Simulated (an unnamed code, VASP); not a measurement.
**One calculation of SnO, two programs**

File INCAR:

```
SYSTEM = SnO
PREC     = Accurate       ! precision mode
ENCUT    = 520            ! plane-wave cutoff, eV
EDIFF    = 1E-6           ! SCF threshold, eV
ISMEAR   = 0              ! smearing method
SIGMA    = 0.05           ! smearing width, eV
LREAL    = .False.        ! projectors in reciprocal space
LASPH    = .True.         ! aspherical terms in the spheres
NELM     = 120            ! most SCF steps
ALGO     = Normal         ! electronic algorithm
ISIF     = 2              ! what is computed and relaxed
LWAVE    = .False.        ! write WAVECAR
LCHARG   = .False.        ! write CHGCAR
LDIPOL   = .True.       
IDIPOL   = 3            
DIPOL    = 0.5 0.5 0.401
GGA      = PE             ! functional
IVDW     = 12             ! dispersion correction
NBANDS   = 50             ! bands
GGA_COMPAT= .False.      
NELMDL   = -8
```

File KPOINTS:

```
regular mesh
0
Gamma
  7 8 1
  0 0 0
```

The input POSCAR:

```
SnO
1.0
    3.9397224397      0.0000000000      0.0000000000
    0.0000000000      3.3762906050      0.0000000000
    0.0000000000      0.0000000000     22.8268132960
Sn O
4 4
Direct
    0.1289478484      0.2500000000      0.3138154483
    0.6289478484      0.7500000000      0.1971365841
    0.1289478484     -0.1250000000      0.6057268317
    0.6289478484      0.3750000000      0.4890479675
    0.4310521516      0.7500000000      0.2846288212
   -0.0689478484      0.2500000000      0.2263232112
    0.4310521516      0.3750000000      0.5765402046
   -0.0689478484     -0.1250000000      0.5182345946
```

Input for the unnamed code:

```yaml
crystal:
  lattice:
    - [3.9397224397, 0.0, 0.0]
    - [0.0, 3.376290605, 0.0]
    - [0.0, 0.0, 22.826813296]
  atoms:
    - { symbol: Sn, position: [0.1289478484, 0.25, 0.3138154483] }
    - { symbol: Sn, position: [0.6289478484, 0.75, 0.1971365841] }
    - { symbol: O, position: [0.4310521516, 0.75, 0.2846288212] }
    - { symbol: O, position: [-0.0689478484, 0.25, 0.2263232112] }
    - { symbol: Sn, position: [0.1289478484, -0.125, 0.6057268317] }
    - { symbol: Sn, position: [0.6289478484, 0.375, 0.4890479675] }
    - { symbol: O, position: [0.4310521516, 0.375, 0.5765402046] }
    - { symbol: O, position: [-0.0689478484, -0.125, 0.5182345946] }
basis:
  ecutwfc: 420
kpoints:
  mp_grid: { grid: [7, 8, 1] }
hamiltonian:
  xc: pbe
  pseudopotentials: { kind: paw, paw: { folder: soft_1 } }
  dispersion: d3bj
scf:
  occupations: { method: gaussian, width: 0.05 }
output:
  forces: true
  eigenvalues: true
efield:
  axis: 3
  dipole_correction: true
  ramp_width: 0.04
```

Alike in both runs: task single point; functional PBE; dispersion D3(BJ); k mesh 7 × 8 × 1; occupations gaussian, width 0.05 eV; no spin polarisation.

|  | VASP | unnamed code |
| --- | --- | --- |
| version | VASP 6.6.1 | unnamed code |
| potentials or method | VASP PAW PBE potentials, release 64 (Sn_d, O) | scalar-relativistic, plane waves, PAW |
| plane-wave cutoff (eV) | 520 | 420 |
| valence electrons in the cell | 80 | 80 |

```csv
,VASP,unnamed code,unnamed code less VASP
gap on the k mesh at the Fermi level (eV),2.18,2.19,+0.014
least direct gap on the mesh (eV),2.18,2.19,+0.014
rms of the force components (eV/Å),0.057,0.029,-0.0278
```

Time and hardware:

|  | unnamed code | VASP |
| --- | --- | --- |
| wall time | 48 s | not given |
| run on | 2 threads | 1 core |
| processor | Arm Neoverse N1 | virtual AMD Turin |
| launch command | `dft run input.yaml --threads 2 --pin off --max-ram 6144MiB --backend cpu --events-out ev --progress --plain --runs-dir out` | `mpirun -np 1 vasp_std > vasp.out` |

Each time is that of a single run on a host shared with other jobs, which can slow it. A run may also have computed things that aren't shown. The unnamed code was a development build.
